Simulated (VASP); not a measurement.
## Fe: single point with r2SCAN0

Crystal: Fe.

```xyz
1
Lattice="2.2392 0.0000 0.0000 0.0000 2.2392 0.0000 0.0000 0.0000 2.2392" Properties=species:S:1:pos:R:3 pbc="T T T"
Fe    0.0000    0.0000    0.0000
```

```json
{
  "Program": "VASP 6.6.1",
  "Task": "single point",
  "Functional": "r2SCAN0",
  "Potentials or basis": "VASP PAW PBE potentials, release 64 (Fe)",
  "Cutoff": "520 eV",
  "k mesh": "7 × 7 × 7",
  "Occupations": "fermi-dirac, width 0.1 eV",
  "Spin": "no spin polarisation"
}
```

```yaml
Pressure: -11.8 GPa
Band_gap_on_the_k_mesh: zero (band 4 reaches 8.00 eV, above the bottom of band 5 at 4.37 eV)
```

Levels at points of the mesh, in eV from the Fermi level:
| k point | band 2 | band 3 | band 4 | band 5 | band 6 | band 7 |
| --- | --- | --- | --- | --- | --- | --- |
| (0.00, 0.00, 0.00) | -6.10 | -6.10 | 2.03 | 2.03 | 2.03 | 23.76 |

It took 21 min on 1 thread of AMD EPYC 7R13, with other jobs on the host, peak memory 0.1 GiB.

Caveat: the k points lie up to 0.40 Å⁻¹ apart; the PAW data sets were made with another functional, which shifts forces and pressure a little; the run has no spin polarisation. Spin polarisation is off, so any magnetic state and its effect on volume and gap are missing.
